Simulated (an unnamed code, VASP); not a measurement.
# Two plane-wave programs on CdInS2

Contents of INCAR:

```
  ALGO = Normal
  EDIFF = 1E-6
  ENCUT = 520
  GGA = PE
  ISIF = 2
  ISMEAR = 0
  LASPH = T
  LCHARG = F
  LREAL = F
  LWAVE = F
  NBANDS = 26
  NELM = 60
  PREC = Accurate
  SIGMA = 0.15
```

The input KPOINTS:

```
k-points
0
Gamma
  15 15 8
```

POSCAR

```
CdInS2
1.0
    3.8278003245      0.0000000000      0.0000000000
   -1.9139001622      3.3149723216      0.0000000000
    0.0000000000      0.0000000000      8.0797209250
Cd In S
1 1 2
Direct
    0.0000000000      0.0000000000      0.0000000000
    0.0000000000      0.0000000000      0.5000000000
    0.6666666667      0.3333333333      0.7578554487
    0.3333333333      0.6666666667      0.2421445513
```

Input for the unnamed code:

```yaml
crystal:
  lattice:
    - [3.8278003245, 0.0, 0.0]
    - [-1.9139001622, 3.3149723216, 0.0]
    - [0.0, 0.0, 8.079720925]
  atoms:
    - { symbol: Cd, position: [0.0, 0.0, 0.0] }
    - { symbol: In, position: [0.0, 0.0, 0.5] }
    - { symbol: S, position: [0.6666666667, 0.3333333333, 0.7578554487] }
    - { symbol: S, position: [0.3333333333, 0.6666666667, 0.2421445513] }
basis:
  ecutwfc: 420
kpoints:
  mp_grid: { grid: [15, 15, 8] }
hamiltonian:
  xc: pbe
scf:
  occupations: { method: gaussian, width: 0.15 }
output:
  forces: true
  stress: true
  eigenvalues: true
```

Alike in both runs: task single point; functional PBE; k mesh 15 × 15 × 8; occupations gaussian, width 0.15 eV; no spin polarisation.

|  | VASP | unnamed code |
| --- | --- | --- |
| version | VASP 6.6.1 | unnamed code |
| potentials or method | VASP PAW PBE potentials, release 64 (Cd, In_d, S) | scalar-relativistic, plane waves, PAW |
| plane-wave cutoff (eV) | 520 | 420 |
| valence electrons in the cell | 37 | 45 |

|  | VASP | unnamed code | unnamed code less VASP |
| --- | --- | --- | --- |
| gap on the k mesh at the Fermi level (eV) | none | none | - |
| pressure (GPa) | -6.8 | -6.8 | -0.05 |
| traceless stress, the component that is largest in VASP (GPa) | -10.16 | -10.20 | -0.035 |
| rms of the force components (eV/Å) | 0.025 | 0.032 | +0.0064 |

Atom by atom the forces differ by 0.006 eV/Å (rms over components). A gap of «none» marks a metal or a gap that the smearing closes. VASP's potentials hold 37 valence electrons a cell and the unnamed code's 45, so a difference there can come from the potentials and not from the codes.

Run times:

- unnamed code: 20 s of wall time on 2 threads of an Intel Xeon at 2.7 GHz, started by `dft run input.yaml --threads 2 --pin off --max-ram 4096MiB --backend cpu --events-out ev --progress --plain --runs-dir out`.

Each run was timed once on a shared host, so it is rough. A run may also have computed things that aren't shown. The unnamed code was a development build. These times show the scale of the cost.
